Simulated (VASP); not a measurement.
Set up this calculation in VASP 6.6.1, as the native input.

```
Task                   : single point
Functional             : PBEsol
Potentials or basis    : VASP PAW PBE potentials, release 64 (Pt)
Cutoff                 : 520 eV
k mesh                 : 13 × 13 × 1
Occupations            : fermi-dirac, width 0.08 eV
Spin                   : no spin polarisation
Dipole correction      : no
Further INCAR settings : ALGO = Normal; EDIFF = 1e-06; NBANDS = 33
```

The structure of Pt lies in POSCAR:

```
Pt
1.0
    2.7712080012      0.0000000000      0.0000000000
    0.0000000000      2.7712080012      0.0000000000
    0.0000000000      0.0000000000     23.8382000000
Pt
5
Direct
    0.0000000000      0.0000000000      0.3382467083
    0.5000000000      0.5000000000      0.4182364288
    0.0000000000      0.0000000000      0.5000000000
    0.5000000000      0.5000000000      0.5817635707
    0.0000000000      0.0000000000      0.6617532922
```

One way to write it, as run:

INCAR

```
SYSTEM = Pt
PREC = Accurate
ENCUT = 520
EDIFF = 1E-6
ISMEAR = -1
SIGMA = 0.08
LREAL = .FALSE.
LASPH = .TRUE.
NELM = 60
ALGO = Normal
ISIF = 2
LWAVE = .FALSE.
LCHARG = .FALSE.
GGA = PS
NBANDS = 33
```

KPOINTS

```
Automatic mesh
0
G
  13 13 1
  0 0 0
```

Potentials or basis: VASP PAW PBE potentials, release 64 (Pt).

Command:

```sh
$ cat potpaw_PBE.64/Pt/POTCAR > POTCAR
$ mpirun -np 1 vasp_std > vasp.out
```

It gave:

| Quantity | Value |
| --- | --- |
| Largest force | 0.015 eV/Å |
| Band gap on the k mesh | zero (bands 25 and 26 overlap by 1.38 eV) |

Caveat: there is no dipole correction, which matters where the two faces differ; the PAW data sets were made with another functional, which shifts forces and pressure a little; spin-orbit coupling is left out, which moves the levels of the heavy elements.

Wall time 2 min on 1 thread of Intel(R) Xeon(R) 6975P-C (Granite Rapids), on a shared host, peak memory 0.36 GiB.
